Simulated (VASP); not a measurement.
Set up this calculation in VASP 6.6.1, as the native input.

| Property | Result |
| --- | --- |
| Task | single point |
| Functional | r2SCAN |
| Potentials or basis | VASP PAW PBE potentials, release 64 (Ca_sv, Se) |
| Cutoff | 520 eV |
| k mesh | 6 × 6 × 2 |
| Occupations | fermi-dirac, width 0.026 eV |
| Spin | no spin polarisation |
| Dipole correction | no |
| Further INCAR settings | ALGO = Normal; EDIFF = 1e-07; NBANDS = 24 |

Crystal: CaSe.

```
Ca Se
1.0
     5.01178    0.00000    0.00000
    -2.50589    4.34033    0.00000
     0.00000    0.00000    5.88300
Ca Se
2 2
Direct
  0.34983 0.66938 0.92369
  0.67103 0.33532 0.44526
  0.32494 0.66986 0.43472
  0.68167 0.34393 0.94185
```

These files were run (other wordings do the same):

POSCAR

```
CaSe
1.0
    5.0117850000      0.0000000000      0.0000000000
   -2.5058920000      4.3403330000      0.0000000000
    0.0000000000      0.0000000000      5.8829960000
Ca Se
2 2
Direct
    0.3498300526      0.6693832017     -0.0763140074
    0.6710319974      0.3353233496      0.4452632638
    0.3249387278      0.6698568981      0.4347150669
    0.6816660173      0.3439328273      0.9418496970
```

INCAR.step1

```
PREC     = Accurate       # precision mode
ENCUT    = 520            # plane-wave cutoff, eV
ISMEAR   = -1             # smearing method
SIGMA    = 0.026          # smearing width, eV
LREAL    = F              # projectors in reciprocal space
LASPH    = T              # aspherical terms in the spheres
NELM     = 60             # most SCF steps
NBANDS   = 24             # bands
GGA      = PE             # functional
ALGO     = Normal         # electronic algorithm
EDIFF    = 1E-4           # SCF threshold, eV
LWAVE    = T              # write WAVECAR
LCHARG   = F              # write CHGCAR
```

INCAR.step2

```
PREC     = Accurate       # precision mode
ENCUT    = 520            # plane-wave cutoff, eV
EDIFF    = 1E-7           # SCF threshold, eV
ISMEAR   = -1             # smearing method
SIGMA    = 0.026          # smearing width, eV
LREAL    = F              # projectors in reciprocal space
LASPH    = T              # aspherical terms in the spheres
NELM     = 60             # most SCF steps
ALGO     = Normal         # electronic algorithm
ISIF     = 2              # what is computed and relaxed
LWAVE    = F              # write WAVECAR
LCHARG   = T              # write CHGCAR
METAGGA  = R2SCAN         # meta-GGA
LMIXTAU  = T            
LELF     = T              # ELF
LVHAR    = T            
NBANDS   = 24             # bands
ISTART   = 1
```

KPOINTS

```
Automatic mesh
0
Gamma
  6 6 2
```

Potentials or basis: VASP PAW PBE potentials, release 64 (Ca_sv, Se).

The run is started by

```bash
$ cat potpaw_PBE.64/Ca_sv/POTCAR potpaw_PBE.64/Se/POTCAR > POTCAR
$ cp INCAR.step1 INCAR
$ mpirun -np 1 vasp_std > vasp.out
$ cp INCAR.step2 INCAR
$ mpirun -np 1 vasp_std > vasp.out
```

Results of the run:

| Property | Result |
| --- | --- |
| Pressure | 0.2 GPa |
| Largest force | 0.397 eV/Å |
| Band gap on the k mesh | 2.90 eV, indirect (least direct gap 3.03 eV) |

Caveat: the k points lie up to 0.53 Å⁻¹ apart; the PAW data sets were made with another functional, which shifts forces and pressure a little.

It took 8.7 min on 1 thread of Intel(R) Xeon(R) Platinum 8259CL CPU @ 2.50GHz (Skylake/Cascade Lake) (shared host), peak memory 0.34 GiB.
